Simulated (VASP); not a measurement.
# TaS2 (m.b) in VASP: single point with PBEsol+D3(BJ)

Aim: the single point of TaS2 (m.b) with PBEsol+D3(BJ).

Everything below comes from runs of VASP 6.6.1. Logs are shortened: lines on timing, memory, paths and dates and some standing lists are left out, and cuts for length are marked.

### 1 The cell of the first run

The cell holds a slab with vacuum, 3 atoms: a = 3.257 Å, b = 3.257 Å, c = 24.680 Å, α = 90.00°, β = 90.00°, γ = 120.00°.

### 2 Single point, PBEsol+D3(BJ)

File INCAR:

```
ALGO = Normal
DIPOL = 0.5 0.5 0.622
EDIFF = 1E-6
ENCUT = 400
GGA = PS
GGA_COMPAT = False
IDIPOL = 3
ISIF = 2
ISMEAR = 0
IVDW = 12
LASPH = True
LCHARG = True
LDIPOL = True
LELF = True
LREAL = False
LVACPOTAV = True
LVHAR = True
LWAVE = False
NBANDS = 18
NELM = 120
NELMDL = -8
PREC = Accurate
SIGMA = 0.04
```

File KPOINTS:

```
k-points
0
Gamma
  12 12 1
```

File POSCAR:

```
TaS2
1.0
    3.2572560037      0.0000000000      0.0000000000
   -1.6286280018      2.8208664458      0.0000000000
    0.0000000000      0.0000000000     24.6800000000
S Ta
2 1
Direct
    0.0000000000      0.0000000000      0.5588555532
    0.0000000000      0.0000000000      0.6858198608
    0.3333333333      0.6666666667      0.6219923221
```

Potentials or basis: VASP PAW PBE potentials, release 64 (S, Ta_pv).

Run with:

```console
$ cat potpaw_PBE.64/S/POTCAR potpaw_PBE.64/Ta_pv/POTCAR > POTCAR
$ mpirun -np 1 vasp_std > vasp.out
```

OUTCAR:

```text
EDIFF = 1E-6
   ENCUT = 400
   GGA = PS
   ISIF = 2
   ISMEAR = 0
   IVDW = 12
   LASPH = True
   LREAL = False
   NELM = 120
   NELMDL = -8
   PREC = Accurate
 IVDW          = 12

 ion  position               nearest neighbor table
   1  0.000  0.000  0.559-   3 2.44   3 2.44   3 2.44
   2  0.000  0.000  0.686-   3 2.45   3 2.45   3 2.45
   3  0.333  0.667  0.622-   1 2.44   1 2.44   1 2.44   2 2.45   2 2.45   2 2.45

  LATTYP: Found a hexagonal cell.
 ALAT       =     3.2572560037
 C/A-ratio  =     7.5769297752

  Lattice vectors:

 A1 = (   3.2572560037,   0.0000000000,   0.0000000000)
 A2 = (  -1.6286280018,   2.8208664458,   0.0000000000)
 A3 = (   0.0000000000,   0.0000000000,  24.6800000000)

Analysis of symmetry for initial positions (statically):
=====================================================================
 Subroutine PRICEL returns:
 Original cell was already a primitive cell.

 Routine SETGRP: Setting up the symmetry group for a
 hexagonal supercell.

 Subroutine GETGRP returns: Found  6 space group operations
 (whereof  6 operations were pure point group operations)
 out of a pool of 24 trial point group operations.

The static configuration has the point symmetry C_3v.

Analysis of symmetry for dynamics (positions and initial velocities):
=====================================================================
 Subroutine PRICEL returns:
 Original cell was already a primitive cell.

 Routine SETGRP: Setting up the symmetry group for a
 hexagonal supercell.

 Subroutine GETGRP returns: Found  6 space group operations
 (whereof  6 operations were pure point group operations)
 out of a pool of 24 trial point group operations.

The dynamic configuration has the point symmetry C_3v.

 Subroutine INISYM returns: Found  6 space group operations
 (whereof  6 operations are pure point group operations),
 and found     1 'primitive' translations

----------------------------------------------------------------------------------------

                                     Primitive cell

  volume of cell :     226.7669

  direct lattice vectors                    reciprocal lattice vectors
     3.257256004  0.000000000  0.000000000     0.307006879  0.177250504  0.000000000
    -1.628628002  2.820866446  0.000000000     0.000000000  0.354501009  0.000000000
     0.000000000  0.000000000 24.680000000     0.000000000  0.000000000  0.040518639

  length of vectors
     3.257256004  3.257256004 24.680000000     0.354501009  0.354501009  0.040518639

  position of ions in fractional coordinates (direct lattice)
     0.000000000  0.000000000  0.558855553
[... 81 lines left out ...]
   ISYM   =      2    0-nonsym 1-usesym 2-fastsym
   POTIM  = 0.5000    time-step for ionic-motion
   TEBEG  =    0.0;   TEEND  =   0.0 temperature during run
   PSTRESS=    0.0 pullay stress
   NELECT =      23.0000    total number of electrons
   NUPDOWN=      -1.0000    fix difference up-down
   EMIN   =  10.00;   EMAX   =-10.00  energy-range for DOS
   EFERMI =   0.00;   METHOD = LEGACY
   ISMEAR =     0;   SIGMA  =   0.04  broadening in eV -4-tet -1-fermi 0-gaus
   EFERMI_NEDOS =   21; number of points for ismear=-14 and -15
   IALGO  =     38    algorithm
   IMIX   =      4    mixing-type and parameters
     AMIX     =   0.40;   BMIX     =  1.00
     AMIX_MAG =   1.60;   BMIX_MAG =  1.00
  volume/ion in A,a.u.               =      75.59       510.10
  Fermi-wavevector in a.u.,A,eV,Ry     =   0.763468  1.442746  7.930613  0.582884
  Thomas-Fermi vector in A             =   1.863157
   LORBIT       =      0    0 simple, 1 ext, 2 COOP (PROOUT), +10 PAW based schemes
   GGA     = PS    functional components
   LHFCALC =     F    Hartree Fock is set to
   AEXX    =    0.0000 exact exchange contribution
   IVDW    =    12    specifies the selected vdW correction
   LEPSILON=     F    determine dielectric tensor
   LRPA    =     F    only Hartree local field effects (RPA)
 non-spin polarized calculation
 Gauss-broadening in eV      SIGMA  =   0.04
  energy-cutoff  :      400.00
  volume of cell :      226.77
 maximum number of plane-waves:      4156
 NGX is ok and might be reduce to    24
   NGX = 11   NGY = 11   NGZ = 81

 dipolmoment           0.000000      0.000000     -0.000001 electrons x Angstroem

 number of electron      23.0000001 magnetization

 dipolmoment           0.000000      0.000000      0.002080 electrons x Angstroem

 Free energy of the ion-electron system (eV)
  ---------------------------------------------------
  ext. energy  EPLUGINS =         0.00000000
  ---------------------------------------------------
  free energy    TOTEN  =       -24.57941007 eV

  energy without entropy =      -24.57795584  energy(sigma->0) =      -24.57868295

 E-fermi :  -3.2748     XC(G=0):  -3.0516

 val. band max:       -3.2834355276   @ k =   0.2500   0.0000   0.0000
 cond. band min:      -3.1672902116   @ k =   0.3333   0.1667   0.0000
 fundamental gap:      0.1161453159
 Fermi energy:        -3.2747953764

 k-point     1 :       0.0000    0.0000    0.0000
  band No.  band energies     occupation
      1     -37.5561      2.00000
      2     -37.3860      2.00000
      3     -37.3860      2.00000
      4     -17.4339      2.00000
      5     -15.7939      2.00000
      6      -9.0373      2.00000
[... 376 lines left out ...]
      5     -15.0707      2.00000
      6      -8.4016      2.00000
[... 10 lines left out ...]
     17       3.9187      0.00000
     18       4.2620      0.00000

------------------------ aborting loop because EDIFF is reached ----------------------------------------

 Edisp (eV)   -0.72412

 E8    (eV) :    -0.4930

  FORCE on cell =-STRESS in cart. coord.  units (eV):
  Direction    XX          YY          ZZ          XY          YZ          ZX
  --------------------------------------------------------------------------------------
  -------------------------------------------------------------------------------------
  Total       0.57126     0.57126     0.10052     0.00000     0.00000     0.00000
  in kB       4.03614     4.03614     0.71018     0.00000     0.00000     0.00000
  external pressure =        2.93 kB  Pullay stress =        0.00 kB

 VOLUME and BASIS-vectors are now :
 -----------------------------------------------------------------------------
  energy-cutoff  :      400.00
  volume of cell :      226.77
      direct lattice vectors                 reciprocal lattice vectors
     3.257256004  0.000000000  0.000000000     0.307006879  0.177250504  0.000000000
    -1.628628002  2.820866446  0.000000000     0.000000000  0.354501009  0.000000000
     0.000000000  0.000000000 24.680000000     0.000000000  0.000000000  0.040518639

 POSITION                                       TOTAL-FORCE (eV/Angst)
 -----------------------------------------------------------------------------------
      0.00000      0.00000     13.79256         0.000000     -0.000000     -0.148205
      0.00000      0.00000     16.92603        -0.000000     -0.000000     -0.065702
     -0.00000      1.88058     15.35077         0.000000      0.000000      0.213907
 -----------------------------------------------------------------------------------
    total drift:                               -0.000000     -0.000000     -0.000454

  FREE ENERGIE OF THE ION-ELECTRON SYSTEM (eV)
  ---------------------------------------------------
  free  energy   TOTEN  =       -25.3035314869 eV

  energy  without entropy=      -25.3020772588  energy(sigma->0) =      -25.30280437

 vacuum level on the upper side and lower side of the slab         2.689         2.648
```

OSZICAR:

```text
N       E                     dE             d eps       ncg     rms          rms(c)
DAV:   1     0.121261191235E+03    0.12126E+03   -0.93231E+03   852   0.766E+02
DAV:   2    -0.135427462810E+02   -0.13480E+03   -0.13184E+03   898   0.187E+02
DAV:   3    -0.257762428544E+02   -0.12233E+02   -0.12166E+02   968   0.565E+01
[... 18 lines left out ...]
DAV:  22    -0.245793877204E+02   -0.35880E-04   -0.11703E-06   708   0.415E-03    0.728E-04
DAV:  23    -0.245794021658E+02   -0.14445E-04   -0.32336E-07   762   0.193E-03    0.675E-04
DAV:  24    -0.245794077258E+02   -0.55600E-05   -0.15590E-07   730   0.119E-03    0.416E-04
DAV:  25    -0.245794096524E+02   -0.19265E-05   -0.43594E-08   664   0.618E-04    0.198E-04
DAV:  26    -0.245794100676E+02   -0.41516E-06   -0.42873E-09   468   0.231E-04
   1 F= -.25303531E+02 E0= -.25302804E+02  d E =-.145423E-02
```

Run time: 82 s. Hardware: 1 thread of AMD EPYC 9R45 (Zen 5), shared host; peak memory 0.27 GiB.

What came out:

```yaml
Free_energy: -25.3035 eV
Largest_force: 0.214 eV/Å
Dispersion_energy_per_atom: -0.241 eV
```

Forces on the atoms (eV/Å):
```
S    0.000  0.000 -0.148
S    0.000  0.000 -0.066
Ta   0.000  0.000  0.214
```

Caveat: the PAW data sets were made with another functional, which shifts forces and pressure a little; spin-orbit coupling is left out, which moves the levels of the heavy elements.
